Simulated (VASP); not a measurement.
A run of VASP 6.6.1:

File INCAR:

```
SYSTEM = Sr2Al3Ge
PREC = Accurate
ENCUT = 500
EDIFF = 1E-6
ISMEAR = -1
SIGMA = 0.025
LREAL = .False.
LASPH = .True.
NELM = 120
ALGO = Normal
ISIF = 2
LWAVE = .False.
LCHARG = .True.
LELF = .True.
LVHAR = .True.
NBANDS = 30
GGA_COMPAT = .False.
```

Contents of KPOINTS:

```
regular mesh
0
Gamma
  5 5 2
  0 0 0
```

Contents of POSCAR:

```
Sr2Al3Ge
1.0
    4.4198820000      0.0000000000      0.0000000000
   -2.2099410000      3.8277300937      0.0000000000
    0.0000000000      0.0000000000      9.6284860000
Sr Al Ge
2 3 1
Direct
    0.3333330000      0.6666670000      0.2516720000
    0.3333330000      0.6666670000      0.7483280000
    0.6666670000      0.3333330000      0.5000000000
    0.0000000000      0.0000000000      0.0000000000
    0.0000000000      0.0000000000      0.5000000000
    0.6666670000      0.3333330000      0.0000000000
```

Potentials or basis: VASP PAW LDA potentials, release 64 (Sr_sv, Al, Ge_d).

Command:

```bash
$ cat potpaw_LDA.64/Sr_sv/POTCAR potpaw_LDA.64/Al/POTCAR potpaw_LDA.64/Ge_d/POTCAR > POTCAR
$ mpirun -np 1 vasp_std > vasp.out
```

Hardware: 1 thread of Intel(R) Xeon(R) Processor (Emerald Rapids), on a shared host.

**Question.** Estimate the wall time of this run.

**Answer.** Run time: 33 s on 1 thread of Intel(R) Xeon(R) Processor (Emerald Rapids), on a shared host, peak memory 0.24 GiB. Counts: scf iterations 13, k points 10.
